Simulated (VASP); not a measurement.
# TaCu3H6 (Fm-3m) in VASP: further runs, part 2 of 2

VASP 6.6.1.

## Step 3: Relaxation of cell and atoms, PBE

This run uses another cell than the first one, of 11.30 Å³/atom.

INCAR reads:

```
PREC = Accurate
ENCUT = 600
EDIFF = 1E-7
ISMEAR = 0
SIGMA = 0.1
LREAL = F
LASPH = T
NELM = 120
ALGO = Normal
ISIF = 3
LWAVE = F
LCHARG = F
GGA = PE
IBRION = 2
NSW = 90
EDIFFG = -0.04
GGA_COMPAT = F
NELMIN = 4
```

KPOINTS reads:

```
Automatic mesh
0
Gamma
  4 4 4
```

POSCAR reads:

```
TaCu3H6
1.0
    0.0000000000      3.8373529300      3.8373529300
    3.8373529300      0.0000000000      3.8373529300
    3.8373529300      3.8373529300      0.0000000000
Ta Cu H
1 3 6
Direct
    0.0000000000      0.0000000000      0.0000000000
    0.7500000000      0.7500000000      0.7500000000
    0.2500000000      0.2500000000      0.2500000000
    0.5000000000      0.5000000000      0.5000000000
    0.7835039900      0.2164960100      0.2164960100
    0.2164960100      0.2164960100      0.7835039900
    0.2164960100      0.7835039900      0.7835039900
    0.2164960100      0.7835039900      0.2164960100
    0.7835039900      0.2164960100      0.7835039900
    0.7835039900      0.7835039900      0.2164960100
```

Potentials or basis: VASP PAW PBE potentials, release 64 (Ta_pv, Cu, H).

The run is started by

```
$ cat potpaw_PBE.64/Ta_pv/POTCAR potpaw_PBE.64/Cu/POTCAR potpaw_PBE.64/H/POTCAR > POTCAR
$ mpirun -np 1 vasp_std > vasp.out
```

OUTCAR:

```text
PREC = Accurate
   ENCUT = 600
   EDIFF = 1E-7
   ISMEAR = 0
   LREAL = F
   LASPH = T
   NELM = 120
   ISIF = 3
   GGA = PE
   IBRION = 2
   NSW = 90
   EDIFFG = -0.04
   NELMIN = 4

 ion  position               nearest neighbor table
   1  0.000  0.000  0.000-   5 1.66   6 1.66   7 1.66   8 1.66   9 1.66  10 1.66
   2  0.750  0.750  0.750-
   3  0.250  0.250  0.250-
   4  0.500  0.500  0.500-
   5  0.784  0.216  0.216-   1 1.66
   6  0.216  0.216  0.784-   1 1.66
   7  0.216  0.784  0.784-   1 1.66
   8  0.216  0.784  0.216-   1 1.66
   9  0.784  0.216  0.784-   1 1.66
  10  0.784  0.784  0.216-   1 1.66

  LATTYP: Found a face centered cubic cell.
 ALAT       =     7.6747058600

  Lattice vectors:

 A1 = (   0.0000000000,   3.8373529300,   3.8373529300)
 A2 = (   3.8373529300,   0.0000000000,   3.8373529300)
 A3 = (   3.8373529300,   3.8373529300,   0.0000000000)

Analysis of symmetry for initial positions (statically):
=====================================================================
 Subroutine PRICEL returns:
 Original cell was already a primitive cell.

 Routine SETGRP: Setting up the symmetry group for a
 face centered cubic supercell.

 Subroutine GETGRP returns: Found 48 space group operations
 (whereof 48 operations were pure point group operations)
 out of a pool of 48 trial point group operations.

The static configuration has the point symmetry O_h .

Analysis of symmetry for dynamics (positions and initial velocities):
=====================================================================
 Subroutine PRICEL returns:
 Original cell was already a primitive cell.

 Routine SETGRP: Setting up the symmetry group for a
 face centered cubic supercell.

 Subroutine GETGRP returns: Found 48 space group operations
 (whereof 48 operations were pure point group operations)
[... 101 lines left out ...]
   EDIFF  = 0.1E-06   stopping-criterion for ELM
   LREAL  =      F    real-space projection
   EDIFFG = -.4E-01   stopping-criterion for IOM
   NSW    =     90    number of steps for IOM
   IBRION =      2    ionic relax: 0-MD 1-quasi-New 2-CG
   NFREE  =      1    steps in history (QN), initial steepest desc. (CG)
   ISIF   =      3    stress and relaxation
   ISYM   =      2    0-nonsym 1-usesym 2-fastsym
   POTIM  = 0.5000    time-step for ionic-motion
   TEBEG  =    0.0;   TEEND  =   0.0 temperature during run
   PSTRESS=    0.0 pullay stress
   NELECT =      50.0000    total number of electrons
   NUPDOWN=      -1.0000    fix difference up-down
   EMIN   =  10.00;   EMAX   =-10.00  energy-range for DOS
   EFERMI =   0.00;   METHOD = LEGACY
   ISMEAR =     0;   SIGMA  =   0.10  broadening in eV -4-tet -1-fermi 0-gaus
   EFERMI_NEDOS =   21; number of points for ismear=-14 and -15
   IALGO  =     38    algorithm
   IMIX   =      4    mixing-type and parameters
     AMIX     =   0.40;   BMIX     =  1.00
     AMIX_MAG =   1.60;   BMIX_MAG =  1.00
  volume/ion in A,a.u.               =      11.30        76.26
  Fermi-wavevector in a.u.,A,eV,Ry     =   1.247450  2.357338 21.172449  1.556131
  Thomas-Fermi vector in A             =   2.381581
   LORBIT       =      0    0 simple, 1 ext, 2 COOP (PROOUT), +10 PAW based schemes
   GGA     = PE    functional components
   LHFCALC =     F    Hartree Fock is set to
   AEXX    =    0.0000 exact exchange contribution
   IVDW    =     0    specifies the selected vdW correction
   LEPSILON=     F    determine dielectric tensor
   LRPA    =     F    only Hartree local field effects (RPA)
 conjugate gradient relaxation of ions
 non-spin polarized calculation
 Gauss-broadening in eV      SIGMA  =   0.10
  energy-cutoff  :      600.00
  volume of cell :      113.01
 maximum number of plane-waves:      3812
 NGX is ok and might be reduce to    48

--------------------------------------- Ionic step        1  -------------------------------------------

 number of electron      50.0000009 magnetization

 Free energy of the ion-electron system (eV)
  ---------------------------------------------------
  ext. energy  EPLUGINS =         0.00000000
  ---------------------------------------------------
  free energy    TOTEN  =       -34.02968358 eV

  energy without entropy =      -34.01115674  energy(sigma->0) =      -34.02042016

------------------------ aborting loop because EDIFF is reached ----------------------------------------

  FORCE on cell =-STRESS in cart. coord.  units (eV):
  Direction    XX          YY          ZZ          XY          YZ          ZX
  --------------------------------------------------------------------------------------
  -------------------------------------------------------------------------------------
  Total        1.1271685      1.1271685      1.1271685     -0.0000000     -0.0000000      0.0000000
  in kB       15.9799052     15.9799052     15.9799052     -0.0000000     -0.0000000      0.0000000
  external PRESSURE =      15.9799052 kB  Pullay stress =       0.0000000 kB
[... 897 lines left out ...]
--------------------------------------- Ionic step        9  -------------------------------------------

 number of electron      50.0000009 magnetization

 Free energy of the ion-electron system (eV)
  ---------------------------------------------------
  ext. energy  EPLUGINS =         0.00000000
  ---------------------------------------------------
  free energy    TOTEN  =       -37.99665050 eV

  energy without entropy =      -37.99225233  energy(sigma->0) =      -37.99445142

 E-fermi :   4.1918     XC(G=0): -11.0725

 val. band max:        4.0630306813   @ k =  -0.2500   0.2500   0.0000
 cond. band min:       4.3284380373   @ k =   0.5000   0.0000   0.0000
 fundamental gap:      0.2654073560
 Fermi energy:         4.1918261974
[... 307 lines left out ...]
  FREE ENERGIE OF THE ION-ELECTRON SYSTEM (eV)
  ---------------------------------------------------
  free  energy   TOTEN  =       -37.9966504977 eV

  energy  without entropy=      -37.9922523336  energy(sigma->0) =      -37.99445142

 reached required accuracy - stopping structural energy minimisation
```

CONTCAR:

```text
TaCu3H6
   1.00000000000000
    -0.0000000000000000    3.5163340290423193    3.5163340290423188
     3.5163340290423193   -0.0000000000000000    3.5163340290423188
     3.5163340290423193    3.5163340290423193   -0.0000000000000000
  Ta              Cu              H
     1     3     6
Direct
     0.0000000000000000    0.0000000000000000    0.0000000000000000
     0.7500000000000000    0.7500000000000000    0.7500000000000000
     0.2500000000000000    0.2500000000000000    0.2500000000000000
     0.5000000000000000    0.5000000000000000    0.5000000000000000
     0.7387246127447480    0.2612753872552520    0.2612753872552520
     0.2612753872552520    0.2612753872552520    0.7387246127447480
     0.2612753872552520    0.7387246127447480    0.7387246127447480
     0.2612753872552520    0.7387246127447480    0.2612753872552520
     0.7387246127447480    0.2612753872552520    0.7387246127447480
     0.7387246127447480    0.7387246127447480    0.2612753872552520

  0.00000000E+00  0.00000000E+00  0.00000000E+00
  0.00000000E+00  0.00000000E+00  0.00000000E+00
  0.00000000E+00  0.00000000E+00  0.00000000E+00
  0.00000000E+00  0.00000000E+00  0.00000000E+00
  0.00000000E+00  0.00000000E+00  0.00000000E+00
  0.00000000E+00  0.00000000E+00  0.00000000E+00
  0.00000000E+00  0.00000000E+00  0.00000000E+00
  0.00000000E+00  0.00000000E+00  0.00000000E+00
  0.00000000E+00  0.00000000E+00  0.00000000E+00
  0.00000000E+00  0.00000000E+00  0.00000000E+00
```

It took 11 min on 1 thread of Intel Xeon 8481C, shared host; peak memory 0.36 GiB.

Results:

```
Free energy                           : -37.9967 eV
Relaxed volume                        : 8.70 Å³/atom
Relaxed cell                          : a = 4.973 Å, b = 4.973 Å, c = 4.973 Å, α = 60.00°, β = 60.00°, γ = 60.00°
Space group after relaxing (to 0.1 Å) : Fm-3m (No. 225)
Energy gained by relaxing             : 396.7 meV/atom
Ionic steps                           : 9
Pressure after relaxing               : -0.7 GPa
Largest force after relaxing          : 0.029 eV/Å
Band gap on the k mesh                : zero (bands 25 and 26 overlap by 0.73 eV)
```

Forces in eV/Å, atoms in the order of the input:
```
Ta   0.000  0.000  0.000
Cu   0.000  0.000  0.000
Cu   0.000  0.000  0.000
Cu   0.000  0.000  0.000
H    0.029  0.000  0.000
H    0.000  0.000  0.029
H   -0.029  0.000  0.000
H    0.000  0.029  0.000
H    0.000 -0.029  0.000
H    0.000  0.000 -0.029
```

Step by step:
| step | energy change (eV) | largest force (eV/Å) | pressure (GPa) | volume (Å³) |
| --- | --- | --- | --- | --- |
| 1 | 0.0000 | 3.6792 | 1.60 | 113.01 |
| 2 | -2.1931 | 0.8220 | -9.89 | 114.87 |
| 3 | -2.3306 | 0.0973 | -12.86 | 115.63 |
| 4 | -3.4749 | 0.0282 | -9.79 | 100.24 |
| 5 | -3.9039 | 0.4069 | -3.61 | 89.32 |
| 6 | -3.9107 | 0.5055 | -2.14 | 87.68 |
| 7 | -3.9108 | 0.4732 | -2.60 | 88.19 |
| 8 | -3.9666 | 0.0707 | -0.56 | 86.86 |
| 9 | -3.9670 | 0.0288 | -0.73 | 86.96 |

Final structure:
```yaml
crystal:
  lattice:
    - [0.00000, 3.51633, 3.51633]
    - [3.51633, 0.00000, 3.51633]
    - [3.51633, 3.51633, 0.00000]
  atoms:
    - { symbol: Ta, position: [0.00000, 0.00000, 0.00000] }
    - { symbol: Cu, position: [0.75000, 0.75000, 0.75000] }
    - { symbol: Cu, position: [0.25000, 0.25000, 0.25000] }
    - { symbol: Cu, position: [0.50000, 0.50000, 0.50000] }
    - { symbol: H, position: [0.73872, 0.26128, 0.26128] }
    - { symbol: H, position: [0.26128, 0.26128, 0.73872] }
    - { symbol: H, position: [0.26128, 0.73872, 0.73872] }
    - { symbol: H, position: [0.26128, 0.73872, 0.26128] }
    - { symbol: H, position: [0.73872, 0.26128, 0.73872] }
    - { symbol: H, position: [0.73872, 0.73872, 0.26128] }
```

Levels at points of the mesh, in eV from the Fermi level:
```
           k point  band 22  band 23  band 24  band 25  band 26  band 27  band 28  band 29
(0.00, 0.00, 0.00)    -1.10    -1.10    -1.10    -0.60    -0.60    -0.60     1.81     2.19
(0.50, 0.00, 0.00)    -1.95    -0.47     0.14     0.14     0.28     0.28     0.75     4.32
(0.50, 0.50, 0.00)    -1.92    -1.77    -1.28    -1.23     0.95     0.95     2.04     3.01
```

Caveat: the volume moved by over 15 % at a fixed basis, so the end points are rough; spin-orbit coupling is left out, which moves the levels of the heavy elements.

## Step 4: Single point, PBE

This run uses another cell than the first one, of 8.64 Å³/atom.

INCAR reads:

```
ALGO = Normal
EDIFF = 1E-6
ENCUT = 600
GGA = PE
GGA_COMPAT = F
ISIF = 2
ISMEAR = 0
LASPH = T
LCHARG = F
LREAL = F
LWAVE = F
NBANDS = 36
NELM = 120
PREC = Accurate
SIGMA = 0.1
```

KPOINTS reads:

```
k-points
0
Gamma
  10 10 10
```

POSCAR reads:

```
TaCu3H6
1.0
    0.0000000000      3.5091817891      3.5091817891
    3.5091817891      0.0000000000      3.5091817891
    3.5091817891      3.5091817891      0.0000000000
Ta Cu H
1 3 6
Direct
    0.0000000000      0.0000000000      0.0000000000
    0.7500000000      0.7500000000      0.7500000000
    0.2500000000      0.2500000000      0.2500000000
    0.5000000000      0.5000000000      0.5000000000
    0.7388624383      0.2611375617      0.2611375617
    0.2611375617      0.2611375617      0.7388624383
    0.2611375617      0.7388624383      0.7388624383
    0.2611375617      0.7388624383      0.2611375617
    0.7388624383      0.2611375617      0.7388624383
    0.7388624383      0.7388624383      0.2611375617
```

Potentials or basis: VASP PAW PBE potentials, release 64 (Ta_pv, Cu, H).

The run is started by

```
$ cat potpaw_PBE.64/Ta_pv/POTCAR potpaw_PBE.64/Cu/POTCAR potpaw_PBE.64/H/POTCAR > POTCAR
$ mpirun -np 1 vasp_std > vasp.out
```

OUTCAR:

```text
EDIFF = 1E-6
   ENCUT = 600
   GGA = PE
   ISIF = 2
   ISMEAR = 0
   LASPH = T
   LREAL = F
   NELM = 120
   PREC = Accurate

 ion  position               nearest neighbor table
   1  0.000  0.000  0.000-   5 1.83   6 1.83   7 1.83   8 1.83   9 1.83  10 1.83   2 3.04   2 3.04
                             2 3.04   3 3.04   2 3.04   3 3.04   3 3.04   3 3.04
   2  0.750  0.750  0.750-   1 3.04   1 3.04   1 3.04   1 3.04
   3  0.250  0.250  0.250-   1 3.04   1 3.04   1 3.04   1 3.04
   4  0.500  0.500  0.500-   5 1.68   6 1.68   7 1.68   8 1.68   9 1.68  10 1.68
   5  0.739  0.261  0.261-   4 1.68   1 1.83
   6  0.261  0.261  0.739-   4 1.68   1 1.83
   7  0.261  0.739  0.739-   4 1.68   1 1.83
   8  0.261  0.739  0.261-   4 1.68   1 1.83
   9  0.739  0.261  0.739-   4 1.68   1 1.83
  10  0.739  0.739  0.261-   4 1.68   1 1.83

  LATTYP: Found a face centered cubic cell.
 ALAT       =     7.0183635782

  Lattice vectors:

 A1 = (   0.0000000000,   3.5091817891,   3.5091817891)
 A2 = (   3.5091817891,   0.0000000000,   3.5091817891)
 A3 = (   3.5091817891,   3.5091817891,   0.0000000000)

Analysis of symmetry for initial positions (statically):
=====================================================================
 Subroutine PRICEL returns:
 Original cell was already a primitive cell.

 Routine SETGRP: Setting up the symmetry group for a
 face centered cubic supercell.

 Subroutine GETGRP returns: Found 48 space group operations
 (whereof 48 operations were pure point group operations)
 out of a pool of 48 trial point group operations.

The static configuration has the point symmetry O_h .

Analysis of symmetry for dynamics (positions and initial velocities):
=====================================================================
 Subroutine PRICEL returns:
 Original cell was already a primitive cell.

 Routine SETGRP: Setting up the symmetry group for a
 face centered cubic supercell.

[... 146 lines left out ...]
   LHFCALC =     F    Hartree Fock is set to
   AEXX    =    0.0000 exact exchange contribution
   IVDW    =     0    specifies the selected vdW correction
   LEPSILON=     F    determine dielectric tensor
   LRPA    =     F    only Hartree local field effects (RPA)
 non-spin polarized calculation
 Gauss-broadening in eV      SIGMA  =   0.10
  energy-cutoff  :      600.00
  volume of cell :       86.43
 maximum number of plane-waves:      2900
   NGX = 19   NGY = 19   NGZ = 19

 number of electron      49.9999982 magnetization

 Free energy of the ion-electron system (eV)
  ---------------------------------------------------
  ext. energy  EPLUGINS =         0.00000000
  ---------------------------------------------------
  free energy    TOTEN  =       -37.93194687 eV

  energy without entropy =      -37.91416075  energy(sigma->0) =      -37.92305381

 E-fermi :   4.1940     XC(G=0): -11.1017

 val. band max:        4.1794866992   @ k =  -0.3000   0.2000   0.0000
 cond. band min:       4.2012804243   @ k =  -0.1000   0.1000   0.0000
 fundamental gap:      0.0217937251
 Fermi energy:         4.1940225973

 k-point     1 :       0.0000    0.0000    0.0000
  band No.  band energies     occupation
      1     -30.2386      2.00000
      2     -30.2386      2.00000
      3     -30.2386      2.00000
      4      -5.9592      2.00000
      5      -1.8086      2.00000
      6      -1.8086      2.00000
[... 925 lines left out ...]
     35      11.8826      0.00000
     36      12.7730      0.00000

 [... further k-points ...]

------------------------ aborting loop because EDIFF is reached ----------------------------------------

  FORCE on cell =-STRESS in cart. coord.  units (eV):
  Direction    XX          YY          ZZ          XY          YZ          ZX
  --------------------------------------------------------------------------------------
  -------------------------------------------------------------------------------------
  Total       -0.1037520     -0.1037520     -0.1037520      0.0000000      0.0000000     -0.0000000
  in kB       -1.9233544     -1.9233544     -1.9233544      0.0000000      0.0000000     -0.0000000
  external PRESSURE =      -1.9233544 kB  Pullay stress =       0.0000000 kB

 VOLUME and BASIS-vectors are now :
 -----------------------------------------------------------------------------
  energy-cutoff  :      600.00
  volume of cell :       86.43
      direct lattice vectors                 reciprocal lattice vectors
     0.000000000  3.509181789  3.509181789    -0.142483357  0.142483357  0.142483357
     3.509181789  0.000000000  3.509181789     0.142483357 -0.142483357  0.142483357
     3.509181789  3.509181789  0.000000000     0.142483357  0.142483357 -0.142483357

 POSITION                                       TOTAL-FORCE (eV/Angst)
 -----------------------------------------------------------------------------------
      0.00000      0.00000      0.00000        -0.000000     -0.000000      0.000000
      5.26377      5.26377      5.26377         0.000000      0.000000      0.000000
      1.75459      1.75459      1.75459        -0.000000     -0.000000     -0.000000
      3.50918      3.50918      3.50918        -0.000000      0.000000     -0.000000
      1.83276      3.50918      3.50918        -0.017044      0.000000      0.000000
      3.50918      3.50918      1.83276        -0.000000      0.000000     -0.017044
      5.18561      3.50918      3.50918         0.017044      0.000000      0.000000
      3.50918      1.83276      3.50918        -0.000000     -0.017044      0.000000
      3.50918      5.18561      3.50918        -0.000000      0.017044      0.000000
      3.50918      3.50918      5.18561        -0.000000      0.000000      0.017044
 -----------------------------------------------------------------------------------
    total drift:                               -0.000000      0.000000      0.000000

  FREE ENERGIE OF THE ION-ELECTRON SYSTEM (eV)
  ---------------------------------------------------
  free  energy   TOTEN  =       -37.9319468663 eV

  energy  without entropy=      -37.9141607491  energy(sigma->0) =      -37.92305381
```

It took 4.5 min on 1 thread of Intel Xeon 8481C, shared host; peak memory 0.34 GiB.

Results:

* Free energy: -37.9319 eV
* Pressure: -0.2 GPa
* Largest force: 0.017 eV/Å
* Band gap on the k mesh: zero (bands 25 and 26 overlap by 0.79 eV)

Forces in eV/Å, atoms in the order of the input:
```
Ta   0.000  0.000  0.000
Cu   0.000  0.000  0.000
Cu   0.000  0.000  0.000
Cu   0.000  0.000  0.000
H   -0.017  0.000  0.000
H    0.000  0.000 -0.017
H    0.017  0.000  0.000
H    0.000 -0.017  0.000
H    0.000  0.017  0.000
H    0.000  0.000  0.017
```

Caveat: spin-orbit coupling is left out, which moves the levels of the heavy elements.

## Step 5: The runs side by side

```csv
task,cell,k mesh,gap on the mesh (eV),pressure (GPa),largest force (eV/Å)
single point,"a = 4.957 Å, angles 60.0°, 10 atoms, atomic positions A",4 × 4 × 4,none,0.0,0.02
relaxation of cell and atoms,"relaxed from a = 5.427 Å, angles 60.0°, 10 atoms, atomic positions B",4 × 4 × 4,none,-0.7,0.03
single point,"a = 4.963 Å, angles 60.0°, 10 atoms, atomic positions C",10 × 10 × 10,none,-0.2,0.02
```

Alike in all rows: level PBE; potentials or basis VASP PAW PBE potentials, release 64 (Ta_pv, Cu, H); no spin polarisation; cutoff (eV) 600; smearing gaussian 0.1 eV.

Caveats: some runs use coarse meshes; spin-orbit coupling is left out, which moves the levels of the heavy elements; the volume moved by over 15 % at a fixed basis, so the end points are rough (at least some runs).

Absolute energies hang on the potentials; compare differences alone.

The gap in the log of VASP goes by the Fermi energy; the results here count the filled bands.